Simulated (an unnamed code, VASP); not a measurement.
## One calculation of GdSe, two programs

Contents of INCAR:

```
PREC = Accurate
ENCUT = 520
EDIFF = 1E-8
ISMEAR = -1
SIGMA = 0.05
LREAL = F
LASPH = T
NELM = 150
ALGO = Normal
ISIF = 2
LWAVE = F
LCHARG = F
ISPIN = 2
MAGMOM = 7 0
LORBIT = 11
LMAXMIX = 6
GGA = CA
LEFG = T
NBANDS = 23
```

File KPOINTS:

```
regular mesh
0
Gamma
  12 12 12
```

Contents of POSCAR:

```
GdSe
1.0
    0.0000000000      2.8855000000      2.8855000000
    2.8855000000      0.0000000000      2.8855000000
    2.8855000000      2.8855000000      0.0000000000
Gd Se
1 1
Direct
    0.0000000000      0.0000000000      0.0000000000
    0.5000000000      0.5000000000      0.5000000000
```

Input for the unnamed code:

```yaml
crystal:
  lattice:
    - [0.0, 2.8855, 2.8855]
    - [2.8855, 0.0, 2.8855]
    - [2.8855, 2.8855, 0.0]
  atoms:
    - { symbol: Gd, position: [0.0, 0.0, 0.0], spin: 7.0 }
    - { symbol: Se, position: [0.5, 0.5, 0.5] }
magnetization:
  spin_polarized: true
kpoints:
  mp_grid: { grid: [12, 12, 12] }
  band_path:
    path:
      - [0.0, 0.0, 0.0]
      - [0.5, 0.0, 0.5]
      - [0.625, 0.25, 0.625]
      - [0.375, 0.375, 0.75]
      - [0.0, 0.0, 0.0]
      - [0.5, 0.5, 0.5]
      - [0.5, 0.25, 0.75]
      - [0.5, 0.0, 0.5]
    npoints: 5
scf:
  occupations: { method: fermi_dirac, width: 0.05 }
hamiltonian:
  xc: lda
  pseudopotentials: { kind: paw }
output:
  forces: true
  stress: true
  eigenvalues: true
  efg: { contact_densities: true }
```

Alike in both runs: task electric field gradients; functional LDA; k mesh 12 × 12 × 12; occupations fermi-dirac, width 0.05 eV; collinear spin.

|  | VASP | unnamed code |
| --- | --- | --- |
| version | VASP 6.6.1 | unnamed code |
| potentials or method | VASP PAW PBE potentials, release 64 (Gd, Se) | PAW with the unnamed code's default frozen-core files, scalar-relativistic |
| plane-wave cutoff (eV) | 520 | 420 |
| valence electrons in the cell | 24 | 34 |

```tsv
	VASP	unnamed code	unnamed code less VASP
pressure (GPa)	-2.2	-2.7	-0.47
net moment per atom (μB)	3.36	3.38	+0.021
size of the moment on the site where the two differ most (μB)	6.59	6.74	+0.146
```

VASP's potentials were made for PBE, not for LDA. LDA's correlation is that of Perdew and Zunger in VASP and of Perdew and Wang (1992) in the unnamed code. Site moments also hang on the region over which each program counts them. VASP's potentials hold 24 valence electrons a cell and the unnamed code's 34, so a difference there can come from the potentials and not from the codes.

Spin-orbit coupling is off throughout.

Time and hardware:

- unnamed code: 20 s of wall time on 1 thread (processor not recorded), started by `dft run input.yaml --threads 1 --pin off --max-ram 3072MiB --backend cpu --events-out ev --progress --plain --runs-dir out`.

Each time is that of a single run on a host shared with other jobs, which can slow it. A run may also have computed things that aren't shown. The unnamed code was a development build.
